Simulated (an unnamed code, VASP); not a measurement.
## Bi: VASP beside the unnamed code

File INCAR:

```
PREC = Accurate
ENCUT = 520
EDIFF = 1E-6
ISMEAR = -1
SIGMA = 0.1
LREAL = False
LASPH = True
NELM = 80
ALGO = Normal
ISIF = 2
LWAVE = False
LCHARG = False
GGA = CA
NBANDS = 14
```

Contents of KPOINTS:

```
regular mesh
0
Gamma
  11 11 11
```

The input POSCAR:

```
Bi
1.0
    3.2786155497      0.0000000000      0.0000000000
    0.0000000000      3.2786155497      0.0000000000
    0.0000000000      0.0000000000      3.2786155497
Bi
1
Direct
    0.0000000000      0.0000000000      0.0000000000
```

Input for the unnamed code:

```yaml
crystal:
  lattice:
    - [3.2786155497, 0.0, 0.0]
    - [0.0, 3.2786155497, 0.0]
    - [0.0, 0.0, 3.2786155497]
  atoms:
    - { symbol: Bi, position: [0.0, 0.0, 0.0] }
hamiltonian:
  xc: lda
  pseudopotentials:
    kind: paw
    paw:
      Bi: "pseudopotentials/Bi.paw"
basis:
  ecutwfc: 420
  fft_grid_basis: typed
kpoints:
  mp_grid: { grid: [11, 11, 11], shift: [0, 0, 0] }
magnetization:
  spin_polarized: false
scf:
  occupations: { method: fermi_dirac, width: 0.1 }
  lower_state_search: "off"
output:
  stress: true
```

Alike in both runs: task single point; functional LDA; k mesh 11 × 11 × 11; occupations fermi-dirac, width 0.1 eV; no spin polarisation.

|  | VASP | unnamed code |
| --- | --- | --- |
| version | VASP 6.6.1 | unnamed code |
| potentials or method | VASP PAW LDA potentials, release 64 (Bi_d), cutoff 520 eV | plane waves (420 eV) with PAW, scalar-relativistic |
| valence electrons in the cell | 15 | 15 |

|  | VASP | unnamed code | unnamed code less VASP |
| --- | --- | --- | --- |
| pressure (GPa) | -3.5 | -3.5 | +0.01 |

LDA's correlation is that of Perdew and Zunger in VASP and of Perdew and Wang (1992) in the unnamed code.

Spin-orbit coupling is off throughout.
